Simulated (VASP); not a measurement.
# Sr: single point with LDA

Sr:

```
CELL_PARAMETERS angstrom
6.30193 0.00000 0.00000
-3.15097 5.45763 0.00000
0.00000 0.00000 3.74495
ATOMIC_POSITIONS crystal
Sr 0.00000 0.00000 0.00000
Sr 0.33333 0.66667 0.50000
Sr 0.66667 0.33333 0.50000
```

This isn't the form of Sr at room conditions, which is fcc.

```yaml
Program: VASP 6.6.1
Task: single point
Functional: LDA
Potentials_or_basis: VASP PAW LDA potentials, release 64 (Sr_sv)
Cutoff: 520 eV
k_mesh: 6 × 6 × 9
Occupations: fermi-dirac, width 0.1 eV
Spin: no spin polarisation
Dipole_correction: no
Further_INCAR_settings: ALGO = Normal; EDIFF = 1e-07; NBANDS = 22
```

```json
{
  "Pressure": "2.0 GPa",
  "Band gap on the k mesh": "zero (bands 15 and 16 overlap by 0.59 eV)"
}
```

Stress tensor (GPa, compression positive):
```
2.13 0.00 0.00
0.00 2.13 0.00
0.00 0.00 1.83
```

Levels at points of the mesh, in eV from the Fermi level:
| k point | band 11 | band 12 | band 13 | band 14 | band 15 | band 16 | band 17 | band 18 | band 19 | band 20 |
| --- | --- | --- | --- | --- | --- | --- | --- | --- | --- | --- |
| (0.00, 0.00, 0.00) | -17.85 | -17.85 | -3.94 | -0.27 | 0.36 | 0.36 | 0.43 | 0.43 | 0.73 | 2.14 |
| (0.50, 0.00, 0.00) | -17.89 | -17.86 | -2.39 | -2.31 | -1.19 | 0.74 | 1.07 | 1.22 | 1.26 | 1.41 |

It took 82 s on 1 thread of Intel(R) Xeon(R) 6975P-C (Granite Rapids), on a shared host, peak memory 0.23 GiB.
